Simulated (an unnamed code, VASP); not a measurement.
## Sr: VASP beside the unnamed code

```
Sr
1.0
     4.73721    0.00000    0.00000
    -2.36860    3.28943    0.00000
     0.00000    0.00000    7.01332
Sr
2
Direct
  0.33333 0.66667 0.25000
  0.66667 0.33333 0.75000
```

Change from the starting cell: strain +e along x and -e along y +0.1100, strain +e along z and -e/2 along x and y +0.0000.

Alike in both runs: task single point; functional PBE; k mesh 12 × 12 × 6; occupations gaussian, width 0.15 eV; no spin polarisation.

|  | VASP | unnamed code |
| --- | --- | --- |
| version | VASP 6.6.1 | unnamed code |
| potentials or method | VASP PAW PBE potentials, release 64 (Sr_sv) | scalar-relativistic, plane waves, PAW |
| plane-wave cutoff (eV) | 520 | 420 |
| valence electrons in the cell | 20 | 20 |

|  | VASP | unnamed code | unnamed code less VASP |
| --- | --- | --- | --- |
| gap on the k mesh at the Fermi level (eV) | none | none | - |
| pressure (GPa) | 0.2 | 0.2 | 0.00 |
| traceless stress, the component that is largest in VASP (GPa) | 1.31 | 1.31 | 0.000 |
| rms of the force components (eV/Å) | 0.110 | 0.110 | -0.0003 |

Atom by atom the forces differ by 0.000 eV/Å (rms over components). A gap of «none» marks a metal or a gap that the smearing closes.

Cost of the runs:

- unnamed code: 13 s of wall time on 1 thread of an Arm Neoverse V1, started by `dft run input.yaml --threads 1 --pin off --max-ram 2048MiB --backend cpu --events-out ev --progress --plain --runs-dir out`.

Each run was timed once on a shared host, so it is rough. A time includes anything else that the run computed. The unnamed code was a development build. These times show the scale of the cost.
